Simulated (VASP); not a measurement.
# La (P6_3/mmc) in VASP: a series of runs, part 2 of 2

VASP 6.6.1.

### 3 Electric field gradients, LDA (equal xx and yy strain of +1 %)

INCAR reads:

```
SYSTEM = La
PREC = Accurate ; ENCUT = 400
EDIFF = 1E-8 ; ISMEAR = -1
SIGMA = 0.05 ; LREAL = .FALSE.
LASPH = .TRUE. ; NELM = 200
ALGO = Normal ; ISIF = 2
LWAVE = .FALSE. ; LCHARG = .FALSE.
LEFG = .TRUE. ; NBANDS = 18
GGA_COMPAT = .FALSE. ; LMAXMIX = 6
```

KPOINTS reads:

```
Automatic mesh
0
G
  11 11 6
  0 0 0
```

POSCAR reads:

```
La
1.0
    3.7875020712      0.0000000000      0.0000000000
   -1.8937510356      3.2800730105      0.0000000000
    0.0000000000      0.0000000000      6.0700000000
La
2
Direct
    0.3333333333      0.6666666667      0.2500000000
    0.6666666667      0.3333333333      0.7500000000
```

Potentials or basis: VASP PAW LDA potentials, release 64 (La).

Started as:

```console
$ cat potpaw_LDA.64/La/POTCAR > POTCAR
$ mpirun -np 1 vasp_std > vasp.out
```

OUTCAR:

```text
SYSTEM = La
   PREC = Accurate
   ENCUT = 400
   EDIFF = 1E-8
   ISMEAR = -1
   LREAL = .FALSE.
   LASPH = .TRUE.
   NELM = 200
   ISIF = 2

 ion  position               nearest neighbor table
   1  0.333  0.667  0.250-
   2  0.667  0.333  0.750-

  LATTYP: Found a hexagonal cell.
 ALAT       =     3.7875020712
 C/A-ratio  =     1.6026393876

  Lattice vectors:

 A1 = (   3.7875020712,   0.0000000000,   0.0000000000)
 A2 = (  -1.8937510356,   3.2800730105,   0.0000000000)
 A3 = (   0.0000000000,   0.0000000000,   6.0700000000)

Analysis of symmetry for initial positions (statically):
=====================================================================
 Subroutine PRICEL returns:
 Original cell was already a primitive cell.

 Routine SETGRP: Setting up the symmetry group for a
 hexagonal supercell.

 Subroutine GETGRP returns: Found 24 space group operations
 (whereof 12 operations were pure point group operations)
 out of a pool of 24 trial point group operations.

The static configuration has the point symmetry D_3d.
 The point group associated with its full space group is D_6h.

Analysis of symmetry for dynamics (positions and initial velocities):
=====================================================================
 Subroutine PRICEL returns:
 Original cell was already a primitive cell.

 Routine SETGRP: Setting up the symmetry group for a
 hexagonal supercell.

 Subroutine GETGRP returns: Found 24 space group operations
 (whereof 12 operations were pure point group operations)
 out of a pool of 24 trial point group operations.

The dynamic configuration has the point symmetry D_3d.
[... 150 lines left out ...]
 val. band max:        7.4905398394   @ k =   0.1818   0.0909   0.0000
 cond. band min:       7.5283392928   @ k =   0.0909   0.0909   0.5000
 fundamental gap:      0.0377994534
 Fermi energy:         7.5030511929

 k-point     1 :       0.0000    0.0000    0.0000
  band No.  band energies     occupation
      1     -25.2596      2.00000
      2     -25.0588      2.00000
      3      -9.6338      2.00000
      4      -8.4770      2.00000
      5      -8.4770      2.00000
      6      -8.2871      2.00000
[... 481 lines left out ...]
      5      -8.8352      2.00000
      6      -8.6068      2.00000
[... 10 lines left out ...]
     17       9.0890      0.00000
     18       9.1139      0.00000

 [... further k-points ...]
[... 5 lines left out ...]
  --------------------------------------------------------------------------------------
  -------------------------------------------------------------------------------------
  Total       -1.6369672     -1.6369672     -1.6234122      0.0000000      0.0000000      0.0000000
  in kB      -34.7796721    -34.7796721    -34.4916769      0.0000000      0.0000000      0.0000000
  external PRESSURE =     -34.6836737 kB  Pullay stress =       0.0000000 kB

 VOLUME and BASIS-vectors are now :
 -----------------------------------------------------------------------------
  energy-cutoff  :      400.00
  volume of cell :       75.41
      direct lattice vectors                 reciprocal lattice vectors
     3.787502071  0.000000000  0.000000000     0.264026258  0.152435631  0.000000000
    -1.893751036  3.280073011  0.000000000     0.000000000  0.304871263  0.000000000
     0.000000000  0.000000000  6.070000000     0.000000000  0.000000000  0.164744646

 POSITION                                       TOTAL-FORCE (eV/Angst)
 -----------------------------------------------------------------------------------
     -0.00000      2.18672      1.51750        -0.000000      0.000000      0.000000
      1.89375      1.09336      4.55250         0.000000     -0.000000      0.000000
 -----------------------------------------------------------------------------------
    total drift:                               -0.000000      0.000000     -0.000000

  FREE ENERGIE OF THE ION-ELECTRON SYSTEM (eV)
  ---------------------------------------------------
  free  energy   TOTEN  =       -10.9777976742 eV

  energy  without entropy=      -10.9428121426  energy(sigma->0) =      -10.96030491

 Electric field gradients (V/A^2)
---------------------------------------------------------------------
 ion       V_xx      V_yy      V_zz      V_xy      V_xz      V_yz
---------------------------------------------------------------------
   1      -8.674    -8.674    17.348     0.001     0.000    -0.000
   2      -8.674    -8.674    17.348     0.001    -0.000     0.000
---------------------------------------------------------------------

 Electric field gradients after diagonalization (V/A^2)
 (convention: |V_zz| > |V_xx| > |V_yy|)
----------------------------------------------------------------------
 ion       V_xx      V_yy      V_zz     asymmetry (V_yy - V_xx)/ V_zz
----------------------------------------------------------------------
   1      -8.675    -8.673    17.348       0.000
   2      -8.675    -8.673    17.348       0.000
----------------------------------------------------------------------

           NMR quadrupolar parameters

 Cq : quadrupolar parameter    Cq=e*Q*V_zz/h
 eta: asymmetry parameters     (V_yy - V_xx)/ V_zz
 Q  : nuclear electric quadrupole moment in mb (millibarn)
----------------------------------------------------------------------
 ion       Cq(MHz)       eta       Q (mb)
----------------------------------------------------------------------
   1       0.042       0.000       1.000
   2       0.042       0.000       1.000
----------------------------------------------------------------------
```

OSZICAR:

```text
N       E                     dE             d eps       ncg     rms          rms(c)
DAV:   1     0.232735143845E+03    0.23274E+03   -0.69494E+03  2304   0.136E+03
DAV:   2     0.214389608864E+02   -0.21130E+03   -0.20839E+03  3240   0.291E+02
DAV:   3    -0.772216790316E+01   -0.29161E+02   -0.28422E+02  3830   0.122E+02
DAV:   4    -0.107266869257E+02   -0.30045E+01   -0.29533E+01  4588   0.350E+01
DAV:   5    -0.109721579143E+02   -0.24547E+00   -0.24465E+00  3680   0.937E+00    0.322E+00
DAV:   6    -0.109941373504E+02   -0.21979E-01   -0.58430E-01  4588   0.458E+00    0.156E+00
DAV:   7    -0.109795512885E+02    0.14586E-01   -0.36573E-02  3728   0.126E+00    0.542E-01
DAV:   8    -0.109777264259E+02    0.18249E-02   -0.64179E-03  4592   0.618E-01    0.469E-02
DAV:   9    -0.109777735227E+02   -0.47097E-04   -0.56970E-04  3840   0.152E-01    0.304E-02
DAV:  10    -0.109777982055E+02   -0.24683E-04   -0.18324E-04  4456   0.827E-02    0.262E-02
DAV:  11    -0.109777976585E+02    0.54695E-06   -0.24897E-05  3784   0.453E-02    0.524E-03
DAV:  12    -0.109777977269E+02   -0.68339E-07   -0.13369E-06  4440   0.142E-02    0.137E-03
DAV:  13    -0.109777976782E+02    0.48727E-07   -0.31972E-07  4280   0.508E-03    0.520E-04
DAV:  14    -0.109777976742E+02    0.39518E-08   -0.28673E-08  3208   0.180E-03
   1 F= -.10977798E+02 E0= -.10960305E+02  d E =-.349855E-01
```

stdout:

```text
POSCAR found type information on POSCAR La
 POSCAR found :  1 types and       2 ions
 scaLAPACK will be used
 LDA part: xc-table for (Slater(with rela. corr.)+CA(PZ))
 , standard interpolation
 POSCAR, INCAR and KPOINTS ok, starting setup
 FFT: planning ... GRIDC
 FFT: planning ... GRID_SOFT
 FFT: planning ... GRID
 WAVECAR not read
 entering main loop
ion   1

ion   2
```

Run time: 62 s. Hardware: 1 thread of Intel Xeon 8481C, shared host; peak memory 0.2 GiB.

Results:

```
Free energy                             : -10.9778 eV
Pressure                                : -3.5 GPa
Band gap on the k mesh                  : zero (bands 11 and 12 overlap by 1.34 eV)
Largest electric field gradient by atom : La +17.3 V/Å²
```

Electric field gradients, principal values (V/Å²):
```tsv
atom	least	middle	greatest (by size)
1 La	-8.673	-8.675	17.348
2 La	-8.673	-8.675	17.348
```

Caveat: the cell differs from its parent crystal (equal xx and yy strain of +1 %); the cell stands under tension; without QUAD_EFG the Cq values of the log hold for a quadrupole moment of 1 mb, not for the nuclei; spin-orbit coupling is left out, which moves the levels of the heavy elements.

The gap in the log of VASP goes by the Fermi energy; the results here count the filled bands.